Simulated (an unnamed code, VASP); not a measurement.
## Two plane-wave programs on Ta

```
Ta
1.0
    -1.65128    1.65128    1.65128
     1.65128   -1.65128    1.65128
     1.65128    1.65128   -1.65128
Ta
1
Direct
  0.00000 0.00000 0.00000
```

Alike in both runs: task single point; functional PBE; k mesh 14 × 14 × 14; no spin polarisation.

|  | VASP | unnamed code |
| --- | --- | --- |
| version | VASP 6.6.1 | unnamed code |
| potentials or method | VASP PAW PBE potentials, release 64 (Ta_pv), cutoff 500 eV | plane waves, PAW |
| occupations | methfessel-paxton of order 1, width 0.1 eV | cold, width 0.1 eV |
| valence electrons in the cell | 11 | 13 |

```csv
,VASP,unnamed code,unnamed code less VASP
pressure (GPa),3.2,3.2,-0.03
```

VASP's potentials hold 11 valence electrons a cell and the unnamed code's 13, so a difference there can come from the potentials and not from the codes. The unnamed code's warnings: stress scf threshold loose.

Neither program's run includes spin-orbit coupling.
